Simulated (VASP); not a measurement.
# P (R3m) in VASP: single point with PBEsol+D3(BJ)

Aim: the single point of P with PBEsol+D3(BJ).

Program: VASP 6.6.1. These are calculated values, not measurements. Logs are shortened: lines on timing, memory, paths and dates and some standing lists are left out, and cuts for length are marked.

## Step 1: The cell of the first run

The structure is trigonal, space group R3m (No. 160). The conventional cell has a = 6.787 Å, b = 6.787 Å, c = 8.333 Å, α = 90.00°, β = 90.00°, γ = 120.00°. P (site symmetry 3m) has 6 P at 2.27 to 2.55 Å within 3.0 Å. P (site symmetry m) has 6 P at 2.32 to 2.49 Å within 3.1 Å. P (site symmetry 3m) has 6 P at 2.32 to 2.49 Å within 3.1 Å. Within 3.0 Å of P (site symmetry m) lie 6 P at 2.27 to 2.55 Å.

## Step 2: Single point, PBEsol+D3(BJ) (atom 1 (P) moved -0.100 Å along Cartesian [0 0 1])

INCAR

```
PREC = Accurate ; ENCUT = 520
EDIFF = 1E-7 ; ISMEAR = 0
SIGMA = 0.15 ; LREAL = F
LASPH = T ; NELM = 60
ALGO = Normal ; ISIF = 2
LWAVE = F ; LCHARG = T
GGA = PS ; IVDW = 12
LELF = T ; LVHAR = T
NBANDS = 30
```

KPOINTS

```
regular mesh
0
Gamma
  12 12 12
```

POSCAR

```
P
1.0
   -3.3933973681     -1.9591788840      2.7775152918
    3.3933973681     -1.9591788840      2.7775152918
    0.0000000000      3.9183577679      2.7775152918
P
8
Direct
    0.2292932340      0.2292932340      0.2292932340
    0.7412943680      0.7412943680      0.2412943680
    0.7412943680      0.2412943680      0.7412943680
    0.2412943680      0.7412943680      0.7412943680
    0.7587056320      0.7587056320      0.7587056320
    0.2587056320      0.2587056320      0.7587056320
    0.2587056320      0.7587056320      0.2587056320
    0.7587056320      0.2587056320      0.2587056320
```

Potentials or basis: VASP PAW PBE potentials, release 64 (P).

Command:

```console
> cat potpaw_PBE.64/P/POTCAR > POTCAR
> mpirun -np 1 vasp_std > vasp.out
```

OUTCAR:

```text
PREC = Accurate
   ENCUT = 520
   EDIFF = 1E-7
   ISMEAR = 0
   LREAL = F
   LASPH = T
   NELM = 60
   ISIF = 2
   GGA = PS
   IVDW = 12
 IVDW          = 12

 ion  position               nearest neighbor table
   1  0.229  0.229  0.229-   6 2.27   7 2.27   8 2.27   6 2.55   8 2.55   7 2.55
   2  0.741  0.741  0.241-   5 2.32   7 2.32   8 2.32   5 2.49   7 2.49   8 2.49
   3  0.741  0.241  0.741-   8 2.32   6 2.32   5 2.32   8 2.49   6 2.49   5 2.49
   4  0.241  0.741  0.741-   7 2.32   6 2.32   5 2.32   7 2.49   5 2.49   6 2.49
   5  0.759  0.759  0.759-   2 2.32   3 2.32   4 2.32   2 2.49   3 2.49   4 2.49
   6  0.259  0.259  0.759-   1 2.27   3 2.32   4 2.32   4 2.49   3 2.49   1 2.55
   7  0.259  0.759  0.259-   1 2.27   4 2.32   2 2.32   4 2.49   2 2.49   1 2.55
   8  0.759  0.259  0.259-   1 2.27   3 2.32   2 2.32   3 2.49   2 2.49   1 2.55

  LATTYP: Found a trigonal (rhomboedric) cell.
 ALAT       =     4.8029281479
 COS(alpha) =     0.0016398129

  Lattice vectors:

 A1 = (  -3.3933973681,  -1.9591788840,   2.7775152918)
 A2 = (   3.3933973681,  -1.9591788840,   2.7775152918)
 A3 = (   0.0000000000,   3.9183577679,   2.7775152918)

Analysis of symmetry for initial positions (statically):
=====================================================================
 Subroutine PRICEL returns:
 Original cell was already a primitive cell.

 Routine SETGRP: Setting up the symmetry group for a
 trigonal (rhombohedral) supercell.

 Subroutine GETGRP returns: Found  6 space group operations
 (whereof  6 operations were pure point group operations)
 out of a pool of 12 trial point group operations.

The static configuration has the point symmetry C_3v.

Analysis of symmetry for dynamics (positions and initial velocities):
=====================================================================
 Subroutine PRICEL returns:
 Original cell was already a primitive cell.

 Routine SETGRP: Setting up the symmetry group for a
 trigonal (rhombohedral) supercell.

 Subroutine GETGRP returns: Found  6 space group operations
 (whereof  6 operations were pure point group operations)
 out of a pool of 12 trial point group operations.

The dynamic configuration has the point symmetry C_3v.

 Subroutine INISYM returns: Found  6 space group operations
 (whereof  6 operations are pure point group operations),
 and found     1 'primitive' translations

----------------------------------------------------------------------------------------

                                     Primitive cell

  volume of cell :     110.7941

  direct lattice vectors                    reciprocal lattice vectors
[... 108 lines left out ...]
   TEBEG  =    0.0;   TEEND  =   0.0 temperature during run
   PSTRESS=    0.0 pullay stress
   NELECT =      40.0000    total number of electrons
   NUPDOWN=      -1.0000    fix difference up-down
   EMIN   =  10.00;   EMAX   =-10.00  energy-range for DOS
   EFERMI =   0.00;   METHOD = LEGACY
   ISMEAR =     0;   SIGMA  =   0.15  broadening in eV -4-tet -1-fermi 0-gaus
   EFERMI_NEDOS =   21; number of points for ismear=-14 and -15
   IALGO  =     38    algorithm
   IMIX   =      4    mixing-type and parameters
     AMIX     =   0.40;   BMIX     =  1.00
     AMIX_MAG =   1.60;   BMIX_MAG =  1.00
  volume/ion in A,a.u.               =      13.85        93.46
  Fermi-wavevector in a.u.,A,eV,Ry     =   1.165707  2.202866 18.488580  1.358872
  Thomas-Fermi vector in A             =   2.302229
   LORBIT       =      0    0 simple, 1 ext, 2 COOP (PROOUT), +10 PAW based schemes
   GGA     = PS    functional components
   LHFCALC =     F    Hartree Fock is set to
   AEXX    =    0.0000 exact exchange contribution
   IVDW    =    12    specifies the selected vdW correction
   LEPSILON=     F    determine dielectric tensor
   LRPA    =     F    only Hartree local field effects (RPA)
 non-spin polarized calculation
 Gauss-broadening in eV      SIGMA  =   0.15
  energy-cutoff  :      520.00
  volume of cell :      110.79
 maximum number of plane-waves:      3016
   NGX = 17   NGY = 17   NGZ = 17

 number of electron      40.0000006 magnetization

 Free energy of the ion-electron system (eV)
  ---------------------------------------------------
  ext. energy  EPLUGINS =         0.00000000
  ---------------------------------------------------
  free energy    TOTEN  =       -46.16598994 eV

  energy without entropy =      -46.14538819  energy(sigma->0) =      -46.15568907

 E-fermi :  10.5384     XC(G=0): -11.5844

 val. band max:       10.5201618430   @ k =  -0.4167   0.4167   0.3333
 cond. band min:      10.5412787579   @ k =  -0.4167   0.5000   0.2500
 fundamental gap:      0.0211169149
 Fermi energy:        10.5383574438

 k-point     1 :       0.0000    0.0000    0.0000
  band No.  band energies     occupation
      1      -6.7585      2.00000
      2      -2.1969      2.00000
      3      -2.1688      2.00000
      4      -2.1688      2.00000
      5       0.8855      2.00000
      6       0.9493      2.00000
[... 781 lines left out ...]
     29      15.5260      0.00000
     30      16.1629      0.00000

 [... further k-points ...]

------------------------ aborting loop because EDIFF is reached ----------------------------------------

 Edisp (eV)   -3.27384

 E8    (eV) :    -1.9424

  FORCE on cell =-STRESS in cart. coord.  units (eV):
  Direction    XX          YY          ZZ          XY          YZ          ZX
  --------------------------------------------------------------------------------------
  -------------------------------------------------------------------------------------
  Total       0.55617     0.55617     0.39686     0.00000    -0.00000     0.00000
  in kB       8.04263     8.04263     5.73894     0.00000    -0.00000     0.00000
  external pressure =        7.27 kB  Pullay stress =        0.00 kB

 VOLUME and BASIS-vectors are now :
 -----------------------------------------------------------------------------
  energy-cutoff  :      520.00
  volume of cell :      110.79
      direct lattice vectors                 reciprocal lattice vectors
    -3.393397368 -1.959178884  2.777515292    -0.147344960 -0.085069652  0.120011340
     3.393397368 -1.959178884  2.777515292     0.147344960 -0.085069652  0.120011340
     0.000000000  3.918357768  2.777515292     0.000000000  0.170139305  0.120011340

 POSITION                                       TOTAL-FORCE (eV/Angst)
 -----------------------------------------------------------------------------------
      0.00000     -0.00000      1.91060         0.000000     -0.000000      0.606968
      0.00000     -1.95918      4.78811         0.000000      0.023577     -0.098011
     -1.69670      0.97959      4.78811         0.020418     -0.011789     -0.098011
      1.69670      0.97959      4.78811        -0.020418     -0.011789     -0.098011
      0.00000     -0.00000      6.32195         0.000000     -0.000000      0.049887
      0.00000      1.95918      3.54443         0.000000     -0.116881     -0.120941
      1.69670     -0.97959      3.54443        -0.101222      0.058441     -0.120941
     -1.69670     -0.97959      3.54443         0.101222      0.058441     -0.120941
 -----------------------------------------------------------------------------------
    total drift:                               -0.000000      0.000001     -0.000024

  FREE ENERGIE OF THE ION-ELECTRON SYSTEM (eV)
  ---------------------------------------------------
  free  energy   TOTEN  =       -49.4398322947 eV

  energy  without entropy=      -49.4192305541  energy(sigma->0) =      -49.42953142
```

stdout:

```text
POSCAR found type information on POSCAR P
 POSCAR found :  1 types and       8 ions
 scaLAPACK will be used
 -----------------------------------------------------------------------------
|                                                                             |
|                                                                             |
|     You enforced a specific xc type in the INCAR file but a different       |
|     I HOPE YOU KNOW WHAT YOU ARE DOING!                                     |
|                                                                             |
 -----------------------------------------------------------------------------

 LDA part: xc-table for (Slater+PW92), standard interpolation
 POSCAR, INCAR and KPOINTS ok, starting setup
 FFT: planning ... GRIDC
 FFT: planning ... GRID_SOFT
 FFT: planning ... GRID
 WAVECAR not read
 entering main loop
```

It took 11 min on 1 thread of Intel Xeon 8259CL, shared host; peak memory 0.5 GiB.

What came out:

| Property | Result |
| --- | --- |
| Free energy | -49.4398 eV |
| Pressure | 0.7 GPa |
| Largest force | 0.607 eV/Å |
| Band gap on the k mesh | zero (bands 20 and 21 overlap by 1.97 eV) |
| Dispersion energy per atom | -0.409 eV |

Forces in eV/Å, atoms in the order of the input:
```
P    0.000  0.000  0.607
P    0.000  0.024 -0.098
P    0.020 -0.012 -0.098
P   -0.020 -0.012 -0.098
P    0.000  0.000  0.050
P    0.000 -0.117 -0.121
P   -0.101  0.058 -0.121
P    0.101  0.058 -0.121
```

Stress tensor (GPa, compression positive):
```
0.80 0.00 0.00
0.00 0.80 0.00
0.00 0.00 0.57
```

Caveat: the cell differs from its parent crystal (atom 1 (P) moved -0.100 Å along Cartesian [0 0 1]); the PAW data sets were made with another functional, which shifts forces and pressure a little.

The gap in the log of VASP goes by the Fermi energy; the results here count the filled bands.